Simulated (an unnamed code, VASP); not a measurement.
# Two plane-wave programs on Cd3Ag

```
Cd Ag
1.0
     3.10501    0.00000    0.00000
    -1.55251    2.68902    0.00000
     0.00000    0.00000   30.99869
Cd Ag
6 2
Direct
  0.00000 0.00000 0.38141
  0.66667 0.33333 0.29982
  0.66667 0.33333 0.46300
  0.00000 0.00000 0.69259
  0.66667 0.33333 0.61100
  0.66667 0.33333 0.77418
  0.00000 0.00000 0.22582
  0.00000 0.00000 0.53700
```

Alike in both runs: task single point; functional LDA; k mesh 6 × 6 × 1; occupations fermi-dirac, width 0.05 eV; no spin polarisation.

|  | VASP | unnamed code |
| --- | --- | --- |
| version | VASP 6.6.1 | unnamed code |
| potentials or method | VASP PAW LDA potentials, release 64 (Cd, Ag), cutoff 520 eV | plane waves, PAW |
| valence electrons in the cell | 94 | 158 |

|  | VASP | unnamed code | unnamed code less VASP |
| --- | --- | --- | --- |
| gap on the k mesh at the Fermi level (eV) | none | none | - |
| rms of the force components (eV/Å) | 0.130 | 0.138 | +0.0074 |

LDA's correlation is that of Perdew and Zunger in VASP and of Perdew and Wang (1992) in the unnamed code. A gap of «none» marks a metal or a gap that the smearing closes. VASP's potentials hold 94 valence electrons a cell and the unnamed code's 158, so a difference there can come from the potentials and not from the codes. The unnamed code's warnings: structure snapped to symmetry, vacuum density over bound, xc potential rough in thin density.

The k mesh is coarse, so the values compare programs but aren't converged.
